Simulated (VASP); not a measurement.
The system is Ti.

```
Ti
1.0
    -1.67519    1.67519    1.67519
     1.67519   -1.67519    1.67519
     1.67519    1.67519   -1.67519
Ti
1
Direct
  0.00000 0.00000 0.00000
```

This isn't the form of Ti at room conditions, which is hcp.

Base run:

- Program: VASP 6.6.1
- Functional: PBE
- Potentials or basis: VASP PAW PBE potentials, release 64 (Ti_sv)
- Cutoff: 520 eV
- k mesh: 22 × 22 × 22
- Occupations: gaussian, width 0.15 eV
- Spin: collinear spin
- Starting moments: [0.9] μB
- Fixed moment: 0.9 μB

Its results: pressure -6.5 GPa; site moments Ti +0.62 μB.

**Question.** The run is repeated on the same cell with these changes: fixed moment from 0.9 μB to 0.7 μB; moments at the start from [0.9] to [0.7]. What comes out?

**Answer.** Pressure -7.0 GPa; site moments Ti +0.48 μB.

Caveats: the cell stands under tension; the total moment is fixed, so each spin has its own Fermi level and the state may be an excited one.

Time and hardware: two timed runs behind this (PBE single point) took 94 s of wall time each, on one MPI rank of AMD EPYC 9R45 (Zen 5). Launch command: `mpirun -np 1 vasp_std > vasp.out`. The hosts were shared with other jobs, which can slow a run.
